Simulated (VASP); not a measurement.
# BN (F-43m) in VASP: notebook

The runs below take BN through single point, with PBE.

Program: VASP 6.6.1. These are calculated values, not measurements. Logs are shortened: lines on timing, memory, paths and dates and some standing lists are left out, and cuts for length are marked.

### Step 1. The cell of the first run

It takes space group F-43m (No. 216, cubic). The conventional cell has a = 3.625 Å, b = 3.625 Å, c = 3.625 Å, α = 90.00°, β = 90.00°, γ = 90.00°. B (site symmetry -43m) has 4 N at 1.57 Å within 2.1 Å. N (site symmetry -43m) has 4 B at 1.57 Å within 2.1 Å.

### Step 2. Single point, PBE

File INCAR:

```
SYSTEM = BN
  ALGO = Normal
  EDIFF = 1E-7
  ENCUT = 520
  GGA = PE
  ISIF = 2
  ISMEAR = 0
  LASPH = .True.
  LCHARG = .False.
  LREAL = .False.
  LWAVE = .False.
  NBANDS = 11
  NELM = 60
  PREC = Accurate
  SIGMA = 0.1
```

File KPOINTS:

```
k-points
0
Gamma
  8 8 8
  0 0 0
```

File POSCAR:

```
BN
1.0
    0.0000000000      1.8123307207      1.8123307207
    1.8123307207      0.0000000000      1.8123307207
    1.8123307207      1.8123307207      0.0000000000
B N
1 1
Direct
    0.0000000000      0.0000000000      0.0000000000
    0.7500000000      0.7500000000      0.7500000000
```

Potentials or basis: VASP PAW PBE potentials, release 64 (B, N).

On the command line:

```console
cat potpaw_PBE.64/B/POTCAR potpaw_PBE.64/N/POTCAR > POTCAR
mpirun -np 1 vasp_std > vasp.out
```

OUTCAR:

```text
SYSTEM = BN
   EDIFF = 1E-7
   ENCUT = 520
   GGA = PE
   ISIF = 2
   ISMEAR = 0
   LASPH = .True.
   LREAL = .False.
   NELM = 60
   PREC = Accurate

 ion  position               nearest neighbor table
   1  0.000  0.000  0.000-   2 1.57   2 1.57   2 1.57   2 1.57
   2  0.750  0.750  0.750-   1 1.57   1 1.57   1 1.57   1 1.57

  LATTYP: Found a face centered cubic cell.
 ALAT       =     3.6246614414

  Lattice vectors:

 A1 = (   0.0000000000,   1.8123307207,   1.8123307207)
 A2 = (   1.8123307207,   0.0000000000,   1.8123307207)
 A3 = (   1.8123307207,   1.8123307207,   0.0000000000)

Analysis of symmetry for initial positions (statically):
=====================================================================
 Subroutine PRICEL returns:
 Original cell was already a primitive cell.

 Routine SETGRP: Setting up the symmetry group for a
 face centered cubic supercell.

 Subroutine GETGRP returns: Found 24 space group operations
 (whereof 24 operations were pure point group operations)
 out of a pool of 48 trial point group operations.

The static configuration has the point symmetry T_d .

Analysis of symmetry for dynamics (positions and initial velocities):
=====================================================================
 Subroutine PRICEL returns:
 Original cell was already a primitive cell.

 Routine SETGRP: Setting up the symmetry group for a
 face centered cubic supercell.

 Subroutine GETGRP returns: Found 24 space group operations
 (whereof 24 operations were pure point group operations)
 out of a pool of 48 trial point group operations.

The dynamic configuration has the point symmetry T_d .

 Subroutine INISYM returns: Found 24 space group operations
 (whereof 24 operations are pure point group operations),
 and found     1 'primitive' translations

----------------------------------------------------------------------------------------

                                     Primitive cell

  volume of cell :      11.9054

  direct lattice vectors                    reciprocal lattice vectors
     0.000000000  1.812330721  1.812330721    -0.275887836  0.275887836  0.275887836
     1.812330721  0.000000000  1.812330721     0.275887836 -0.275887836  0.275887836
     1.812330721  1.812330721  0.000000000     0.275887836  0.275887836 -0.275887836

  length of vectors
     2.563022685  2.563022685  2.563022685     0.477851749  0.477851749  0.477851749

  position of ions in fractional coordinates (direct lattice)
     0.000000000  0.000000000  0.000000000
     0.750000000  0.750000000  0.750000000

  ion indices of the primitive-cell ions
   primitive index   ion index
                 1           1
                 2           2

----------------------------------------------------------------------------------------

 KPOINTS: k-points

Automatic generation of k-mesh.
 Grid dimensions read from file:
 generate k-points for:    8    8    8

 Generating k-lattice:

  Cartesian coordinates                     Fractional coordinates (reciprocal lattice)
    -0.034485979  0.034485979  0.034485979     0.125000000  0.000000000  0.000000000
     0.034485979 -0.034485979  0.034485979     0.000000000  0.125000000  0.000000000
     0.034485979  0.034485979 -0.034485979     0.000000000  0.000000000  0.125000000

  Length of vectors
     0.059731469  0.059731469  0.059731469

  Shift w.r.t. Gamma in fractional coordinates (k-lattice)
     0.000000000  0.000000000  0.000000000

 Subroutine IBZKPT returns following result:
 ===========================================

 Found     29 irreducible k-points:

 Following reciprocal coordinates:
            Coordinates               Weight
  0.000000  0.000000  0.000000      1.000000
  0.125000  0.000000  0.000000      8.000000
  0.250000  0.000000  0.000000      8.000000
  0.375000  0.000000  0.000000      8.000000
  0.500000  0.000000  0.000000      4.000000
  0.125000  0.125000  0.000000      6.000000
[... 16 lines left out ...]
  0.500000  0.250000  0.125000     48.000000
 -0.375000  0.250000  0.125000     24.000000
 [... further k-points ...]
   k-points           NKPTS =     29   k-points in BZ     NKDIM =     29   number of bands    NBANDS=     11
   number of dos      NEDOS =    301   number of ions     NIONS =      2
   total plane-waves  NPLWV =   8000
   dimension x,y,z NGX =    20 NGY =   20 NGZ =   20
   dimension x,y,z NGXF=    40 NGYF=   40 NGZF=   40
   ions per type =               1   1
   NGX,Y,Z   is equivalent  to a cutoff of  12.97, 12.97, 12.97 a.u.
   NGXF,Y,Z  is equivalent  to a cutoff of  25.95, 25.95, 25.95 a.u.
 SYSTEM =  BN
   PREC   = accura    normal or accurate (medium, high low for compatibility)
   ISTART =      0    job   : 0-new  1-cont  2-samecut
   ICHARG =      2    charge: 1-file 2-atom 10-const
   ISPIN  =      1    spin polarized calculation?
   LNONCOLLINEAR =      F non collinear calculations
   LSORBIT =      F    spin-orbit coupling
   LASPH  =      T    aspherical Exc in radial PAW
   ENCUT  =  520.0 eV  38.22 Ry    6.18 a.u.   4.77  4.77  4.77*2*pi/ulx,y,z
   NELM   =     60;   NELMIN=  2; NELMDL= -5     # of ELM steps
   EDIFF  = 0.1E-06   stopping-criterion for ELM
   LREAL  =      F    real-space projection
   EDIFFG = 0.1E-05   stopping-criterion for IOM
   NSW    =      0    number of steps for IOM
   IBRION =     -1    ionic relax: 0-MD 1-quasi-New 2-CG
   NFREE  =      0    steps in history (QN), initial steepest desc. (CG)
   ISIF   =      2    stress and relaxation
   ISYM   =      2    0-nonsym 1-usesym 2-fastsym
   POTIM  = 0.5000    time-step for ionic-motion
   TEBEG  =    0.0;   TEEND  =   0.0 temperature during run
   PSTRESS=    0.0 pullay stress
   NELECT =       8.0000    total number of electrons
   NUPDOWN=      -1.0000    fix difference up-down
   EMIN   =  10.00;   EMAX   =-10.00  energy-range for DOS
   EFERMI =   0.00;   METHOD = LEGACY
   ISMEAR =     0;   SIGMA  =   0.10  broadening in eV -4-tet -1-fermi 0-gaus
   EFERMI_NEDOS =   21; number of points for ismear=-14 and -15
   IALGO  =     38    algorithm
   IMIX   =      4    mixing-type and parameters
     AMIX     =   0.40;   BMIX     =  1.00
     AMIX_MAG =   1.60;   BMIX_MAG =  1.00
  volume/ion in A,a.u.               =       5.95        40.17
  Fermi-wavevector in a.u.,A,eV,Ry     =   1.433917  2.709710 27.975187  2.056118
  Thomas-Fermi vector in A             =   2.553383
   LORBIT       =      0    0 simple, 1 ext, 2 COOP (PROOUT), +10 PAW based schemes
   GGA     = PE    functional components
   LHFCALC =     F    Hartree Fock is set to
   AEXX    =    0.0000 exact exchange contribution
   IVDW    =     0    specifies the selected vdW correction
   LEPSILON=     F    determine dielectric tensor
   LRPA    =     F    only Hartree local field effects (RPA)
 non-spin polarized calculation
 Gauss-broadening in eV      SIGMA  =   0.10
  energy-cutoff  :      520.00
  volume of cell :       11.91
 maximum number of plane-waves:       332
   NGX =  9   NGY =  9   NGZ =  9

 number of electron       7.9999999 magnetization

 Free energy of the ion-electron system (eV)
  ---------------------------------------------------
  ext. energy  EPLUGINS =         0.00000000
  ---------------------------------------------------
  free energy    TOTEN  =       -17.45070794 eV

  energy without entropy =      -17.45070794  energy(sigma->0) =      -17.45070794

 E-fermi :   7.7100     XC(G=0): -12.7825

 val. band max:        7.3048856391   @ k =   0.0000   0.0000   0.0000
 cond. band min:      11.7555521784   @ k =   0.5000   0.5000   0.0000
 fundamental gap:      4.4506665393
 Fermi energy:         7.7100132220

 k-point     1 :       0.0000    0.0000    0.0000
  band No.  band energies     occupation
      1     -12.8351      2.00000
      2       7.3049      2.00000
      3       7.3049      2.00000
      4       7.3049      2.00000
      5      16.0864      0.00000
      6      16.0864      0.00000
      7      16.0865      0.00000
      8      17.5243      0.00000
      9      31.9068      0.00000
     10      34.9757      0.00000
     11      34.9757      0.00000

 k-point     2 :       0.1250    0.0000    0.0000
  band No.  band energies     occupation
      1     -12.4586      2.00000
      2       5.4391      2.00000
      3       6.9279      2.00000
      4       6.9279      2.00000
      5      16.4333      0.00000
      6      16.6523      0.00000
      7      16.6523      0.00000
      8      18.7193      0.00000
      9      31.4877      0.00000
     10      31.8777      0.00000
     11      31.8777      0.00000

 k-point     3 :       0.2500    0.0000    0.0000
  band No.  band energies     occupation
      1     -11.3663      2.00000
      2       1.8583      2.00000
      3       6.1862      2.00000
      4       6.1862      2.00000
      5      16.8674      0.00000
      6      17.5951      0.00000
      7      17.5951      0.00000
      8      20.7702      0.00000
      9      30.6533      0.00000
     10      30.8291      0.00000
     11      30.8291      0.00000

 k-point     4 :       0.3750    0.0000    0.0000
  band No.  band energies     occupation
      1      -9.7561      2.00000
      2      -1.5681      2.00000
      3       5.5947      2.00000
      4       5.5947      2.00000
      5      17.2157      0.00000
      6      17.9602      0.00000
      7      17.9602      0.00000
      8      22.0732      0.00000
      9      30.4442      0.00000
     10      32.3374      0.00000
     11      32.3374      0.00000
[... 239 lines left out ...]
 k-point    22 :       0.3750    0.2500    0.1250
  band No.  band energies     occupation
      1     -10.4362      2.00000
      2       1.6315      2.00000
      3       3.3963      2.00000
      4       5.2976      2.00000
      5      15.8310      0.00000
      6      19.0982      0.00000
      7      19.8213      0.00000
      8      20.5481      0.00000
      9      26.7029      0.00000
     10      32.8801      0.00000
     11      34.4989      0.00000

 k-point    23 :       0.5000    0.2500    0.1250
  band No.  band energies     occupation
      1      -8.9334      2.00000
      2      -0.8674      2.00000
      3       2.5840      2.00000
      4       4.3800      2.00000
      5      16.6538      0.00000
      6      18.6082      0.00000
      7      20.9343      0.00000
      8      21.8587      0.00000
      9      27.3089      0.00000
     10      32.3994      0.00000
     11      34.6645      0.00000

 k-point    24 :      -0.3750    0.2500    0.1250
  band No.  band energies     occupation
      1      -7.9596      2.00000
      2      -2.3234      2.00000
      3       2.5094      2.00000
      4       3.8833      2.00000
      5      16.8627      0.00000
      6      18.4051      0.00000
      7      21.5715      0.00000
      8      22.9745      0.00000
      9      26.6838      0.00000
     10      33.0092      0.00000
     11      34.6567      0.00000

 [... further k-points ...]
[... 5 lines left out ...]
  --------------------------------------------------------------------------------------
  -------------------------------------------------------------------------------------
  Total        0.0185589      0.0185589      0.0185589     -0.0000000     -0.0000000     -0.0000000
  in kB        2.4975845      2.4975845      2.4975845     -0.0000000     -0.0000000     -0.0000000
  external PRESSURE =       2.4975845 kB  Pullay stress =       0.0000000 kB

 VOLUME and BASIS-vectors are now :
 -----------------------------------------------------------------------------
  energy-cutoff  :      520.00
  volume of cell :       11.91
      direct lattice vectors                 reciprocal lattice vectors
     0.000000000  1.812330721  1.812330721    -0.275887836  0.275887836  0.275887836
     1.812330721  0.000000000  1.812330721     0.275887836 -0.275887836  0.275887836
     1.812330721  1.812330721  0.000000000     0.275887836  0.275887836 -0.275887836

 POSITION                                       TOTAL-FORCE (eV/Angst)
 -----------------------------------------------------------------------------------
      0.00000      0.00000      0.00000        -0.000000     -0.000000     -0.000000
      2.71850      2.71850      2.71850         0.000000      0.000000      0.000000
 -----------------------------------------------------------------------------------
    total drift:                               -0.000000     -0.000000     -0.000000

  FREE ENERGIE OF THE ION-ELECTRON SYSTEM (eV)
  ---------------------------------------------------
  free  energy   TOTEN  =       -17.4507079390 eV

  energy  without entropy=      -17.4507079390  energy(sigma->0) =      -17.45070794
```

Run time: 4.2 s. Hardware: 1 thread of Intel Xeon 6975P-C (Granite Rapids), shared host; peak memory 0.11 GiB.

What came out:

```yaml
Free_energy: -17.4507 eV
Pressure: 0.2 GPa
Band_gap_on_the_k_mesh: 4.45 eV, indirect (least direct gap 8.78 eV)
```

### Step 3. Single point, PBE

This run uses another cell than the first one, of 7.17 Å³/atom, 1.204 times its volume.

File INCAR:

```
ALGO     = Normal         # electronic algorithm
EDIFF    = 1E-7           # SCF threshold, eV
ENCUT    = 520            # plane-wave cutoff, eV
GGA      = PE             # functional
ISIF     = 2              # what is computed and relaxed
ISMEAR   = 0              # smearing method
LASPH    = T              # aspherical terms in the spheres
LCHARG   = T              # write CHGCAR
LELF     = T              # ELF
LREAL    = F              # projectors in reciprocal space
LVHAR    = T            
LWAVE    = F              # write WAVECAR
NBANDS   = 11             # bands
NELM     = 100            # most SCF steps
PREC     = Accurate       # precision mode
SIGMA    = 0.1            # smearing width, eV
```

File KPOINTS:

```
k-points
0
Gamma
  8 8 8
```

File POSCAR:

```
BN
1.0
    0.0000000000      1.9279096136      1.9279096136
    1.9279096136      0.0000000000      1.9279096136
    1.9279096136      1.9279096136      0.0000000000
B N
1 1
Direct
    0.0000000000      0.0000000000      0.0000000000
    0.7500000000      0.7500000000      0.7500000000
```

Potentials or basis: VASP PAW PBE potentials, release 64 (B, N).

On the command line:

```console
cat potpaw_PBE.64/B/POTCAR potpaw_PBE.64/N/POTCAR > POTCAR
mpirun -np 1 vasp_std > vasp.out
```

Wall time 4.3 s (1 thread of Intel Xeon 6975P-C (Granite Rapids), shared host); peak memory 0.11 GiB.

The run converged. Its results:

| Item | Value |
| --- | --- |
| Free energy | -17.0276 eV |
| Pressure | -48.8 GPa |
| Band gap on the k mesh | 4.23 eV, indirect (least direct gap 7.38 eV) |

Levels at points of the mesh, in eV from the valence-band top:
| k point | band 1 | band 2 | band 3 | band 4 | band 5 | band 6 | band 7 | band 8 | band 9 |
| --- | --- | --- | --- | --- | --- | --- | --- | --- | --- |
| (0.00, 0.00, 0.00) | -18.20 | 0.00 | 0.00 | 0.00 | 7.38 | 7.91 | 7.91 | 7.91 | 21.33 |
| (0.50, 0.00, 0.00) | -14.84 | -9.05 | -1.61 | -1.61 | 7.77 | 9.63 | 9.63 | 13.28 | 20.96 |
| (0.50, 0.50, 0.00) | -13.73 | -7.77 | -4.03 | -4.03 | 4.23 | 8.11 | 15.13 | 15.13 | 17.83 |

A k mesh can miss the band edges.

### Step 4. Single point, PBE

File INCAR:

```
SYSTEM = BN
PREC = Accurate ; ENCUT = 520
EDIFF = 1E-7 ; ISMEAR = 0
SIGMA = 0.02 ; LREAL = .False.
LASPH = .True. ; NELM = 80
ALGO = Normal ; ISIF = 2
LWAVE = .False. ; LCHARG = .True.
GGA = PE ; LELF = .True.
LVHAR = .True. ; NBANDS = 11
```

File KPOINTS:

```
Automatic mesh
0
Gamma
  12 12 12
  0 0 0
```

File POSCAR:

```
BN
1.0
    0.0000000000      1.8123307207      1.8123307207
    1.8123307207      0.0000000000      1.8123307207
    1.8123307207      1.8123307207      0.0000000000
B N
1 1
Direct
    0.0000000000      0.0000000000      0.0000000000
    0.7500000000      0.7500000000      0.7500000000
```

Potentials or basis: VASP PAW PBE potentials, release 64 (B, N).

On the command line:

```console
cat potpaw_PBE.64/B/POTCAR potpaw_PBE.64/N/POTCAR > POTCAR
mpirun -np 1 vasp_std > vasp.out
```

OUTCAR:

```text
SYSTEM = BN
   PREC = Accurate
   ENCUT = 520
   EDIFF = 1E-7
   ISMEAR = 0
   LREAL = .False.
   LASPH = .True.
   NELM = 80
   ISIF = 2
   GGA = PE

 ion  position               nearest neighbor table
   1  0.000  0.000  0.000-   2 1.57   2 1.57   2 1.57   2 1.57
   2  0.750  0.750  0.750-   1 1.57   1 1.57   1 1.57   1 1.57

  LATTYP: Found a face centered cubic cell.
 ALAT       =     3.6246614414

  Lattice vectors:

 A1 = (   0.0000000000,   1.8123307207,   1.8123307207)
 A2 = (   1.8123307207,   0.0000000000,   1.8123307207)
 A3 = (   1.8123307207,   1.8123307207,   0.0000000000)
[... 512 lines left out ...]
      7      19.4874      0.00000
      8      22.8912      0.00000
      9      28.2601      0.00000
     10      32.5567      0.00000
     11      33.8249      0.00000

 [... further k-points ...]
[... 5 lines left out ...]
  --------------------------------------------------------------------------------------
  -------------------------------------------------------------------------------------
  Total        0.0182454      0.0182454      0.0182454      0.0000000      0.0000000      0.0000000
  in kB        2.4554002      2.4554002      2.4554002      0.0000000      0.0000000      0.0000000
  external PRESSURE =       2.4554002 kB  Pullay stress =       0.0000000 kB

 VOLUME and BASIS-vectors are now :
 -----------------------------------------------------------------------------
  energy-cutoff  :      520.00
  volume of cell :       11.91
      direct lattice vectors                 reciprocal lattice vectors
     0.000000000  1.812330721  1.812330721    -0.275887836  0.275887836  0.275887836
     1.812330721  0.000000000  1.812330721     0.275887836 -0.275887836  0.275887836
     1.812330721  1.812330721  0.000000000     0.275887836  0.275887836 -0.275887836

 POSITION                                       TOTAL-FORCE (eV/Angst)
 -----------------------------------------------------------------------------------
      0.00000      0.00000      0.00000         0.000000      0.000000     -0.000000
      2.71850      2.71850      2.71850        -0.000000     -0.000000      0.000000
 -----------------------------------------------------------------------------------
    total drift:                               -0.000000     -0.000000     -0.000000

  FREE ENERGIE OF THE ION-ELECTRON SYSTEM (eV)
  ---------------------------------------------------
  free  energy   TOTEN  =       -17.4510121926 eV

  energy  without entropy=      -17.4510121926  energy(sigma->0) =      -17.45101219
```

OSZICAR:

```text
N       E                     dE             d eps       ncg     rms          rms(c)
DAV:   1     0.102336855961E+02    0.10234E+02   -0.50470E+03  1624   0.724E+02
DAV:   2    -0.179076725069E+02   -0.28141E+02   -0.27347E+02  1900   0.165E+02
DAV:   3    -0.184032340507E+02   -0.49556E+00   -0.49492E+00  1878   0.188E+01
DAV:   4    -0.184037855884E+02   -0.55154E-03   -0.55153E-03  1686   0.713E-01
DAV:   5    -0.184037860938E+02   -0.50542E-06   -0.50542E-06  1833   0.212E-02    0.666E+00
DAV:   6    -0.175342729426E+02    0.86951E+00   -0.29480E+00  1665   0.988E+00    0.324E+00
DAV:   7    -0.174648223089E+02    0.69451E-01   -0.10051E-01  1773   0.262E+00    0.191E+00
DAV:   8    -0.174507473818E+02    0.14075E-01   -0.35219E-02  1763   0.136E+00    0.188E-01
DAV:   9    -0.174509185877E+02   -0.17121E-03   -0.97899E-04  1677   0.258E-01    0.828E-02
DAV:  10    -0.174510068264E+02   -0.88239E-04   -0.12332E-04  1718   0.948E-02    0.150E-02
DAV:  11    -0.174510121729E+02   -0.53465E-05   -0.94842E-06  1812   0.252E-02    0.106E-02
DAV:  12    -0.174510121978E+02   -0.24831E-07   -0.16349E-06  1770   0.870E-03    0.626E-04
DAV:  13    -0.174510121926E+02    0.51742E-08   -0.22927E-08   855   0.149E-03
   1 F= -.17451012E+02 E0= -.17451012E+02  d E =-.106866E-15
```

Run time: 9.3 s. Hardware: 1 thread of Intel Xeon 6975P-C (Granite Rapids), shared host; peak memory 0.12 GiB.

What came out:

* Free energy: -17.4510 eV
* Pressure: 0.2 GPa
* Band gap on the k mesh: 4.45 eV, indirect (least direct gap 8.78 eV)

### Step 5. The runs side by side

| cell | k mesh | smearing | gap on the mesh (eV) | pressure (GPa) |
| --- | --- | --- | --- | --- |
| a = 2.563 Å, angles 60.0°, 2 atoms | 8 × 8 × 8 | gaussian 0.1 eV | 4.45 | 0.2 |
| a = 2.726 Å, angles 60.0°, 2 atoms | 8 × 8 × 8 | gaussian 0.1 eV | 4.23 | -48.8 |
| a = 2.563 Å, angles 60.0°, 2 atoms | 12 × 12 × 12 | gaussian 0.02 eV | 4.45 | 0.2 |

Alike in all rows: task single point; level PBE; potentials or basis VASP PAW PBE potentials, release 64 (B, N); no spin polarisation; cutoff (eV) 520.

Absolute energies hang on the potentials; compare differences alone.
